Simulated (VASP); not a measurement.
# Sn2Te3O (R-3m) in VASP: notebook, part 3 of 3

VASP 6.6.1.

**6. Relaxation of cell and atoms, PBE**

This run uses another cell than the first one, of 26.23 Å³/atom.

Input file INCAR:

```
PREC     = Accurate       # precision mode
ENCUT    = 600            # plane-wave cutoff, eV
EDIFF    = 1E-7           # SCF threshold, eV
ISMEAR   = 0              # smearing method
SIGMA    = 0.1            # smearing width, eV
LREAL    = F              # projectors in reciprocal space
LASPH    = T              # aspherical terms in the spheres
NELM     = 120            # most SCF steps
ALGO     = Normal         # electronic algorithm
ISIF     = 3              # what is computed and relaxed
LWAVE    = F              # write WAVECAR
LCHARG   = F              # write CHGCAR
GGA      = PE             # functional
IBRION   = 2              # ionic algorithm
NSW      = 100            # ionic steps
EDIFFG   = -0.01          # ionic threshold
GGA_COMPAT= F            
NELMIN   = 4
```

Input file KPOINTS:

```
regular mesh
0
Gamma
  6 6 6
```

Input file POSCAR:

```
Sn2Te3O
1.0
    3.5096076893      2.0262729442      3.6886755827
   -3.5096076893      2.0262729442      3.6886755827
    0.0000000000     -4.0525458883      3.6886755827
Sn Te O
2 3 1
Direct
    0.1336987417      0.1336987417      0.1336987417
    0.8663012583      0.8663012583      0.8663012583
    0.0000000000      0.5000000000      0.5000000000
    0.5000000000      0.0000000000      0.5000000000
    0.5000000000      0.5000000000      0.0000000000
    0.5000000000      0.5000000000      0.5000000000
```

Potentials or basis: VASP PAW PBE potentials, release 64 (Sn_d, Te, O).

The run is started by

```console
$ cat potpaw_PBE.64/Sn_d/POTCAR potpaw_PBE.64/Te/POTCAR potpaw_PBE.64/O/POTCAR > POTCAR
$ mpirun -np 1 vasp_std > vasp.out
```

OUTCAR:

```text
PREC = Accurate
   ENCUT = 600
   EDIFF = 1E-7
   ISMEAR = 0
   LREAL = F
   LASPH = T
   NELM = 120
   ISIF = 3
   GGA = PE
   IBRION = 2
   NSW = 100
   EDIFFG = -0.01
   NELMIN = 4

 ion  position               nearest neighbor table
   1  0.134  0.134  0.134-   2 2.96   3 3.00   4 3.00   5 3.00
   2  0.866  0.866  0.866-   1 2.96   3 3.00   4 3.00   5 3.00
   3  0.000  0.500  0.500-   6 2.74   6 2.74   1 3.00   2 3.00   5 3.51   5 3.51   4 3.51   4 3.51

   4  0.500  0.000  0.500-   6 2.74   6 2.74   1 3.00   2 3.00   5 3.51   5 3.51   3 3.51   3 3.51

   5  0.500  0.500  0.000-   6 2.74   6 2.74   1 3.00   2 3.00   4 3.51   3 3.51   4 3.51   3 3.51

   6  0.500  0.500  0.500-   5 2.74   5 2.74   3 2.74   4 2.74   4 2.74   3 2.74

  LATTYP: Found a trigonal (rhomboedric) cell.
 ALAT       =     5.4799138434
 COS(alpha) =     0.1796490591

  Lattice vectors:

 A1 = (   3.5096076893,   2.0262729442,   3.6886755827)
 A2 = (  -3.5096076893,   2.0262729442,   3.6886755827)
 A3 = (   0.0000000000,  -4.0525458883,   3.6886755827)

Analysis of symmetry for initial positions (statically):
=====================================================================
 Subroutine PRICEL returns:
 Original cell was already a primitive cell.

 Routine SETGRP: Setting up the symmetry group for a
 trigonal (rhombohedral) supercell.

 Subroutine GETGRP returns: Found 12 space group operations
 (whereof 12 operations were pure point group operations)
 out of a pool of 12 trial point group operations.

The static configuration has the point symmetry D_3d.

Analysis of symmetry for dynamics (positions and initial velocities):
=====================================================================
 Subroutine PRICEL returns:
 Original cell was already a primitive cell.

 Routine SETGRP: Setting up the symmetry group for a
 trigonal (rhombohedral) supercell.

 Subroutine GETGRP returns: Found 12 space group operations
 (whereof 12 operations were pure point group operations)
 out of a pool of 12 trial point group operations.

The dynamic configuration has the point symmetry D_3d.

 Subroutine INISYM returns: Found 12 space group operations
 (whereof 12 operations are pure point group operations),
 and found     1 'primitive' translations

----------------------------------------------------------------------------------------

                                     Primitive cell

  volume of cell :     157.3904

  direct lattice vectors                    reciprocal lattice vectors
     3.509607689  2.026272944  3.688675583     0.142466066  0.082252821  0.090366671
    -3.509607689  2.026272944  3.688675583    -0.142466066  0.082252821  0.090366671
     0.000000000 -4.052545888  3.688675583     0.000000000 -0.164505643  0.090366671

  length of vectors
     5.479913843  5.479913843  5.479913843     0.187691880  0.187691880  0.187691880
[... 130 lines left out ...]

 number of electron      51.9999993 magnetization

 Free energy of the ion-electron system (eV)
  ---------------------------------------------------
  ext. energy  EPLUGINS =         0.00000000
  ---------------------------------------------------
  free energy    TOTEN  =       -21.11310697 eV

  energy without entropy =      -21.10427051  energy(sigma->0) =      -21.10868874

------------------------ aborting loop because EDIFF is reached ----------------------------------------

  FORCE on cell =-STRESS in cart. coord.  units (eV):
  Direction    XX          YY          ZZ          XY          YZ          ZX
  --------------------------------------------------------------------------------------
  -------------------------------------------------------------------------------------
  Total       -0.0507450     -0.0507450     -0.0928832      0.0000000     -0.0000000      0.0000000
  in kB       -0.5165653     -0.5165653     -0.9455173      0.0000000     -0.0000000      0.0000000
  external PRESSURE =      -0.6595493 kB  Pullay stress =       0.0000000 kB

 VOLUME and BASIS-vectors are now :
 -----------------------------------------------------------------------------
  energy-cutoff  :      600.00
  volume of cell :      157.39
      direct lattice vectors                 reciprocal lattice vectors
     3.509607689  2.026272944  3.688675583     0.142466066  0.082252821  0.090366671
    -3.509607689  2.026272944  3.688675583    -0.142466066  0.082252821  0.090366671
     0.000000000 -4.052545888  3.688675583     0.000000000 -0.164505643  0.090366671

 POSITION                                       TOTAL-FORCE (eV/Angst)
 -----------------------------------------------------------------------------------
      0.00000      0.00000      1.47951         0.000000      0.000000      0.008270
      0.00000      0.00000      9.58651         0.000000     -0.000000     -0.008270
     -1.75480     -1.01314      3.68868         0.000000      0.000000      0.000000
      1.75480     -1.01314      3.68868        -0.000000      0.000000      0.000000
      0.00000      2.02627      3.68868         0.000000      0.000000      0.000000
      0.00000      0.00000      5.53301         0.000000      0.000000      0.000000
 -----------------------------------------------------------------------------------
    total drift:                                0.000000      0.000000     -0.000000

  FREE ENERGIE OF THE ION-ELECTRON SYSTEM (eV)
  ---------------------------------------------------
  free  energy   TOTEN  =       -21.1131069746 eV

  energy  without entropy=      -21.1042705146  energy(sigma->0) =      -21.10868874

--------------------------------------- Ionic step        2  -------------------------------------------

 number of electron      51.9999992 magnetization

 Free energy of the ion-electron system (eV)
  ---------------------------------------------------
  ext. energy  EPLUGINS =         0.00000000
  ---------------------------------------------------
  free energy    TOTEN  =       -21.11315120 eV

  energy without entropy =      -21.10436152  energy(sigma->0) =      -21.10875636

 E-fermi :   7.0422     XC(G=0):  -9.8912

 val. band max:        7.0305156105   @ k =   0.1667   0.1667   0.0000
 cond. band min:       7.0648401588   @ k =   0.1667   0.1667   0.1667
 fundamental gap:      0.0343245484
 Fermi energy:         7.0421954326

 k-point     1 :       0.0000    0.0000    0.0000
  band No.  band energies     occupation
      1     -14.9801      2.00000
      2     -14.9086      2.00000
      3     -14.9086      2.00000
      4     -14.8868      2.00000
      5     -14.8868      2.00000
      6     -14.8710      2.00000
[... 805 lines left out ...]
     30       8.7070      0.00000
     31       9.4168      0.00000

 [... further k-points ...]

------------------------ aborting loop because EDIFF is reached ----------------------------------------

  FORCE on cell =-STRESS in cart. coord.  units (eV):
  Direction    XX          YY          ZZ          XY          YZ          ZX
  --------------------------------------------------------------------------------------
  -------------------------------------------------------------------------------------
  Total        0.0225452      0.0225452      0.0202981      0.0000000      0.0000000      0.0000000
  in kB        0.2298609      0.2298609      0.2069504      0.0000000      0.0000000      0.0000000
  external PRESSURE =       0.2222240 kB  Pullay stress =       0.0000000 kB

 VOLUME and BASIS-vectors are now :
 -----------------------------------------------------------------------------
  energy-cutoff  :      600.00
  volume of cell :      157.14
      direct lattice vectors                 reciprocal lattice vectors
     3.508175728  2.025446201  3.685920799     0.142524217  0.082286395  0.090434209
    -3.508175728  2.025446201  3.685920799    -0.142524217  0.082286395  0.090434209
     0.000000000 -4.050892401  3.685920799     0.000000000 -0.164572791  0.090434209

 POSITION                                       TOTAL-FORCE (eV/Angst)
 -----------------------------------------------------------------------------------
      0.00000      0.00000      1.47881        -0.000000     -0.000000     -0.001831
      0.00000      0.00000      9.57895        -0.000000      0.000000      0.001831
     -1.75409     -1.01272      3.68592         0.000000     -0.000000     -0.000000
      1.75409     -1.01272      3.68592         0.000000     -0.000000     -0.000000
      0.00000      2.02545      3.68592        -0.000000     -0.000000     -0.000000
      0.00000      0.00000      5.52888        -0.000000     -0.000000     -0.000000
 -----------------------------------------------------------------------------------
    total drift:                               -0.000000     -0.000000      0.000000

  FREE ENERGIE OF THE ION-ELECTRON SYSTEM (eV)
  ---------------------------------------------------
  free  energy   TOTEN  =       -21.1131511984 eV

  energy  without entropy=      -21.1043615235  energy(sigma->0) =      -21.10875636

 reached required accuracy - stopping structural energy minimisation
```

It took 9.9 min on 1 thread of Oxide Virtual Turin-like, shared host; peak memory 0.42 GiB.

Results:

- Free energy: -21.1132 eV
- Relaxed volume: 26.19 Å³/atom
- Relaxed cell: a = 5.477 Å, b = 5.477 Å, c = 5.477 Å, α = 79.67°, β = 79.67°, γ = 79.67°
- Space group after relaxing (to 0.1 Å): R-3m (No. 166)
- Energy gained by relaxing: 0.0 meV/atom
- Ionic steps: 2
- Pressure after relaxing: 0.0 GPa
- Band gap on the k mesh: zero (bands 26 and 27 overlap by 0.80 eV)

Final structure:
```xyz
6
Lattice="3.5082 2.0254 3.6859 -3.5082 2.0254 3.6859 0.0000 -4.0509 3.6859" Properties=species:S:1:pos:R:3 pbc="T T T"
Sn    0.0000    0.0000    1.4788
Sn    0.0000    0.0000    9.5790
Te   -1.7541   -1.0127    3.6859
Te    1.7541   -1.0127    3.6859
Te    0.0000    2.0254    3.6859
O     0.0000    0.0000    5.5289
```

Caveat: spin-orbit coupling is left out, which moves the levels of the heavy elements.

**7. The runs side by side**

```tsv
task	cell	k mesh	gap on the mesh (eV)	pressure (GPa)	relaxed volume (Å³/atom)	largest force (eV/Å)
relaxation of cell and atoms	relaxed from a = 6.294 Å, angles 58.3°, 6 atoms, atomic positions A	6 × 6 × 6	none	0.0	26.17	0.01
single point	a = 6.294 Å, angles 58.3°, 6 atoms, atomic positions A	3 × 3 × 3	none	-2.2	-	0.08
single point	a = 5.480 Å, angles 79.7°, 6 atoms, atomic positions B	6 × 6 × 6	none	-0.1	-	0.01
relaxation of cell and atoms	relaxed from a = 5.480 Å, angles 79.7°, 6 atoms, atomic positions B	6 × 6 × 6	none	0.0	26.19	-
```

Alike in all rows: level PBE; potentials or basis VASP PAW PBE potentials, release 64 (Sn_d, Te, O); no spin polarisation; cutoff (eV) 600; smearing gaussian 0.1 eV.

Caveats: some runs use coarse meshes; spin-orbit coupling is left out, which moves the levels of the heavy elements; semilocal functionals underestimate gaps, and a narrow one can read as zero (at least some runs).

Total energies depend on the potentials used, so only differences within one code and one set of settings carry meaning.

The gap in the log of VASP goes by the Fermi energy; the results here count the filled bands.